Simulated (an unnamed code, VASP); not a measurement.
C in VASP and in the unnamed code

```xyz
2
Lattice="0.0000 2.1342 3.3921 1.2328 0.0000 3.3921 1.2328 2.1342 0.0000" Properties=species:S:1:pos:R:3 pbc="T T T"
C     1.2328    0.7115    3.3921
C     1.2328    3.5568    3.3921
```

Alike in both runs: task relaxation of cell and atoms; functional PBE; k mesh 18 × 18 × 18; occupations gaussian, width 0.02 eV; no spin polarisation.

|  | VASP | unnamed code |
| --- | --- | --- |
| version | VASP 6.6.1 | unnamed code |
| potentials or method | VASP PAW PBE potentials, release 64 (C), cutoff 600 eV | scalar-relativistic, plane waves, PAW |
| valence electrons in the cell | 8 | 8 |

VASP gave:

| Property | Result |
| --- | --- |
| gap on the k mesh at the Fermi level, each at its own relaxed structure (eV) | 0.03 |
| relaxed volume (Å³/atom) | 10.45 |
| relaxed length of the cell vector where the two differ most in proportion (Å) | 4.152 |

Question: What did the unnamed code give for the same quantities?

Answer: gap on the k mesh at the Fermi level, each at its own relaxed structure (eV): 0.02; relaxed volume (Å³/atom): 11.16; relaxed length of the cell vector where the two differ most in proportion (Å): 4.414.

One of these differences is far larger than is usual between the two programs; its cause wasn't traced.

Noted on VASP's run: the volume moved by over 15 %.

How long it took:

|  | VASP | unnamed code |
| --- | --- | --- |
| wall time | not given | 11 min |
| run on | 1 core | 1 thread |
| processor | Intel Xeon Platinum 8488C (Sapphire Rapids) | Intel Xeon at 2.5 GHz (Skylake/Cascade Lake) |
| launch command | `mpirun -np 1 vasp_std > vasp.out` | `dft run input.yaml --threads 1 --pin off --max-ram 2560MiB --backend cpu --events-out ev --progress --plain --runs-dir out` |

Each time is that of a single run on a shared host, so it is rough. The unnamed code's time covers its whole relaxation, of 24 steps. The unnamed code was a development build. These times show the scale of the cost.
